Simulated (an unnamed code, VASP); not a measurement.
Te in VASP and in the unnamed code

```
CELL_PARAMETERS angstrom
-2.99661 2.99661 1.52305
2.99661 -2.99661 1.52305
2.99661 2.99661 -1.52305
ATOMIC_POSITIONS crystal
Te 0.62500 0.87500 0.75000
Te 0.37500 0.12500 0.25000
```

Change from the starting cell: volume scaled by 0.85, LAPW.

Alike in both runs: task single point; functional PBE; k mesh 15 × 15 × 15; occupations fermi-dirac, width 0.08 eV; no spin polarisation.

```csv
,VASP,unnamed code
version,VASP 6.6.1,unnamed code
potentials or method,"VASP PAW PBE potentials, release 64 (Te), cutoff 520 eV","all-electron LAPW, scalar-relativistic"
```

|  | VASP | unnamed code | unnamed code less VASP |
| --- | --- | --- | --- |
| pressure (GPa) | 11.1 | 11.2 | +0.04 |

The unnamed code ran all-electron here, and VASP with PAW potentials.

Spin-orbit coupling is off throughout.

Cost of the runs:

- unnamed code: 83 s of wall time on 1 thread of an Arm Neoverse V1, started by `dft run input.yaml --threads 1 --pin off --max-ram 2048MiB --backend cpu --events-out ev --progress --plain --runs-dir out`.

Each time is that of a single run on a shared host, so it is rough. A time includes anything else that the run computed. The unnamed code was a development build.
